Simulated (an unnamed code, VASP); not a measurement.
## BN: VASP beside the unnamed code

The input INCAR:

```
SYSTEM = BN
PREC = Accurate
ENCUT = 520
EDIFF = 1E-6
ISMEAR = 0
SIGMA = 0.02
LREAL = .FALSE.
LASPH = .TRUE.
NELM = 120
ALGO = Normal
ISIF = 2
LWAVE = .FALSE.
LCHARG = .TRUE.
LDIPOL = .TRUE.
IDIPOL = 3
DIPOL = 0.5 0.5 0.500
GGA = PE
IVDW = 12
LELF = .TRUE.
LVHAR = .TRUE.
LVACPOTAV = .TRUE.
NBANDS = 11
GGA_COMPAT = .FALSE.
NELMDL = -8
```

Contents of KPOINTS:

```
Automatic mesh
0
G
  12 12 1
  0 0 0
```

File POSCAR:

```
BN
1.0
    2.5620000000      0.0000000000      0.0000000000
   -1.2810000000      2.2187570845      0.0000000000
    0.0000000000      0.0000000000     28.0000000000
B N
1 1
Direct
    0.3333333333      0.6666666667      0.5051071429
    0.6666666667      0.3333333333      0.4948928571
```

Input for the unnamed code:

```yaml
crystal:
  lattice:
    - [2.562, 0.0, 0.0]
    - [-1.281, 2.2187570845, 0.0]
    - [0.0, 0.0, 28.0]
  atoms:
    - { symbol: B, position: [0.3333333333, 0.6666666667, 0.5051071429] }
    - { symbol: "N", position: [0.6666666667, 0.3333333333, 0.4948928571] }
  periodic: [true, true, false]
basis:
  ecutwfc: 420
kpoints:
  mp_grid: { grid: [12, 12, 1] }
hamiltonian:
  xc: pbe
  pseudopotentials: { kind: paw, paw: { folder: soft_1 } }
  dispersion: d3bj
scf:
  occupations: { method: gaussian, width: 0.02 }
output:
  forces: true
  stress: true
  eigenvalues: true
```

Alike in both runs: task single point; functional PBE; dispersion D3(BJ); k mesh 12 × 12 × 1; occupations gaussian, width 0.02 eV; no spin polarisation.

|  | VASP | unnamed code |
| --- | --- | --- |
| version | VASP 6.6.1 | unnamed code |
| potentials or method | VASP PAW PBE potentials, release 64 (B, N), cutoff 520 eV | scalar-relativistic, plane waves, PAW |
| valence electrons in the cell | 8 | 8 |

|  | VASP | unnamed code | unnamed code less VASP |
| --- | --- | --- | --- |
| gap on the k mesh at the Fermi level (eV) | 3.76 | 3.77 | +0.008 |
| least direct gap on the mesh (eV) | 4.07 | 4.08 | +0.003 |
| rms of the force components (eV/Å) | 2.397 | 2.398 | +0.0008 |

Atom by atom the forces differ by 0.001 eV/Å (rms over components).

How long it took:

- unnamed code: 3.5 s of wall time on 1 thread of an Arm Neoverse V2, started by `dft run input.yaml --threads 1 --pin off --max-ram 3072MiB --backend cpu --events-out ev --progress --plain --runs-dir out`.

Each run was timed once on a host shared with other jobs, which can slow it. A time includes anything else that the run computed. The unnamed code was a development build. These times show the scale of the cost.
